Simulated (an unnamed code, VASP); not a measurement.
In in VASP and in the unnamed code

Contents of INCAR:

```
ALGO = Fast
EDIFF = 1E-6
ENCUT = 520
GGA = PE
ISIF = 2
ISMEAR = 0
LASPH = T
LCHARG = F
LREAL = F
LWAVE = F
NBANDS = 12
NELM = 100
PREC = Accurate
SIGMA = 0.15
```

The input KPOINTS:

```
k-points
0
Gamma
  20 20 20
```

Contents of POSCAR:

```
In
1.0
   -1.6283324759      1.6283324759      2.5923053016
    1.6283324759     -1.6283324759      2.5923053016
    1.6283324759      1.6283324759     -2.5923053016
In
1
Direct
    0.0000000000      0.0000000000      0.0000000000
```

Input for the unnamed code:

```yaml
crystal:
  lattice:
    - [-1.6283324759, 1.6283324759, 2.5923053016]
    - [1.6283324759, -1.6283324759, 2.5923053016]
    - [1.6283324759, 1.6283324759, -2.5923053016]
  atoms:
    - { symbol: In, position: [0.0, 0.0, 0.0] }
basis:
  ecutwfc: 420
kpoints:
  mp_grid: { grid: [20, 20, 20] }
hamiltonian:
  xc: pbe
scf:
  occupations: { method: gaussian, width: 0.15 }
output:
  forces: true
  stress: true
  eigenvalues: true
```

Alike in both runs: task single point; functional PBE; k mesh 20 × 20 × 20; occupations gaussian, width 0.15 eV; no spin polarisation.

|  | VASP | unnamed code |
| --- | --- | --- |
| version | VASP 6.6.1 | unnamed code |
| potentials or method | VASP PAW PBE potentials, release 64 (In_d) | scalar-relativistic, plane waves, PAW |
| plane-wave cutoff (eV) | 520 | 420 |
| valence electrons in the cell | 13 | 13 |

The unnamed code gave:

- gap on the k mesh at the Fermi level (eV): none
- pressure (GPa): 0.0
- traceless stress, the component that is largest in VASP (GPa): -0.16

What did VASP give for the same quantities?

gap on the k mesh at the Fermi level (eV): none; pressure (GPa): 0.0; traceless stress, the component that is largest in VASP (GPa): -0.17.

A gap of «none» marks a metal or a gap that the smearing closes.

How long it took:

|  | VASP | unnamed code |
| --- | --- | --- |
| wall time | not given | 11 s |
| run on | 1 core | 1 thread |
| processor | Intel Xeon Platinum 8488C (Sapphire Rapids) | Arm Neoverse V1 |
| launch command | `mpirun -np 1 vasp_std > vasp.out` | `dft run input.yaml --threads 1 --pin off --max-ram 2048MiB --backend cpu --events-out ev --progress --plain --runs-dir out` |

Each time is that of a single run on a host shared with other jobs, which can slow it. A run may also have computed things that aren't shown. The unnamed code was a development build. These times show the scale of the cost.
